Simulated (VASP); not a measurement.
Runs of VASP 6.6.1 on Ti. The structure is that of space group P6_3/mmc (No. 194), or close to it. The cells are those of the table. 

```tsv
task	cell	gap on the mesh (eV)	pressure (GPa)
single point	a = 2.794, b = 2.794, c = 4.443 Å, angles 90.0, 90.0, 120.0°, 2 atoms	none	(a)
relaxation of cell and atoms	relaxed to 10 GPa from a = 2.950, b = 2.950, c = 4.680 Å, angles 90.0, 90.0, 120.0°, 2 atoms	none	10.0
single point	a = 2.863, b = 2.863, c = 4.540 Å, angles 90.0, 90.0, 120.0°, 2 atoms	none	-0.1
single point	a = 2.688, b = 2.688, c = 4.315 Å, angles 90.0, 90.0, 120.0°, 2 atoms	none	29.3
single point	a = 2.737, b = 2.737, c = 4.371 Å, angles 90.0, 90.0, 120.0°, 2 atoms	none	19.6
relaxation of cell and atoms	relaxed from a = 2.950, b = 2.950, c = 4.680 Å, angles 90.0, 90.0, 120.0°, 2 atoms	none	0.0
```

Alike in all rows: level LDA; potentials or basis VASP PAW LDA potentials, release 64 (Ti_sv); no spin polarisation; k mesh 9 × 9 × 5; cutoff (eV) 500; smearing fermi-dirac 0.1 eV.

Q: Estimate the missing entries.

A: (a) 9.7.

Caveats: the cell stands under pressure (at least some runs); the cell is relaxed towards a set pressure, so the run minimises the enthalpy, not the energy (at least some runs).

A gap of «none» marks levels without a gap at the run's occupations.

Wall-clock times with 2 atoms in the input: LDA single point (4 runs), 14 to 26 s each; LDA cell relaxation (2 runs), 1.8 to 2.3 min each. They ran on one MPI rank of AMD EPYC 7R43 (Zen 3). Launch command: `mpirun -np 1 vasp_std > vasp.out`. The times give a sense of scale, and aren't a controlled comparison. The hosts were shared, so the times are rough.
